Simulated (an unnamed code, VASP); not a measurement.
# One calculation of CsZn4Mo, two programs

```xyz
6
Lattice="4.2080 0.0000 0.0000 0.0000 4.2080 0.0000 0.0000 0.0000 6.4487" Properties=species:S:1:pos:R:3 pbc="T T T"
Cs    0.0000    0.0000    0.0000
Zn    2.1040    0.0000    4.6053
Zn    0.0000    2.1040    1.8434
Zn    2.1040    0.0000    1.8434
Zn    0.0000    2.1040    4.6053
Mo    2.1040    2.1040    3.2243
```

Change from the starting cell: species swapped into the KCeF4 type (P4/mmm, No. 123).

Alike in both runs: task single point; functional PBE; k mesh 4 × 4 × 4; occupations gaussian, width 0.1 eV; no spin polarisation.

|  | VASP | unnamed code |
| --- | --- | --- |
| version | VASP 6.6.1 | unnamed code |
| potentials or method | VASP PAW PBE potentials, release 64 (Cs_sv, Zn, Mo_sv) | scalar-relativistic, plane waves, PAW |
| plane-wave cutoff (eV) | 520 | 420 |
| valence electrons in the cell | 71 | 71 |

```tsv
	VASP	unnamed code	unnamed code less VASP
gap on the k mesh at the Fermi level (eV)	none	none	-
pressure (GPa)	18.1	17.5	-0.57
traceless stress, the component that is largest in VASP (GPa)	6.08	6.06	-0.021
rms of the force components (eV/Å)	0.480	0.476	-0.0036
```

Atom by atom the forces differ by 0.004 eV/Å (rms over components). A gap of «none» marks a metal or a gap that the smearing closes. With one functional, cell and mesh, what is left measures potentials, basis and numerics.

The k mesh is coarse, so the values compare programs but aren't converged. Neither program's run includes spin-orbit coupling.

Run times:

|  | VASP | unnamed code |
| --- | --- | --- |
| wall time | not given | 14 s |
| run on | 1 core | 1 thread |
| processor | virtual AMD Turin | Arm Neoverse N1 |
| launch command | `mpirun -np 1 vasp_std > vasp.out` | `dft run input.yaml --threads 1 --pin off --max-ram 2560MiB --backend cpu --events-out ev --progress --plain --runs-dir out` |

Each run was timed once on a shared host, so it is rough. A run may also have computed things that aren't shown. The unnamed code was a development build.
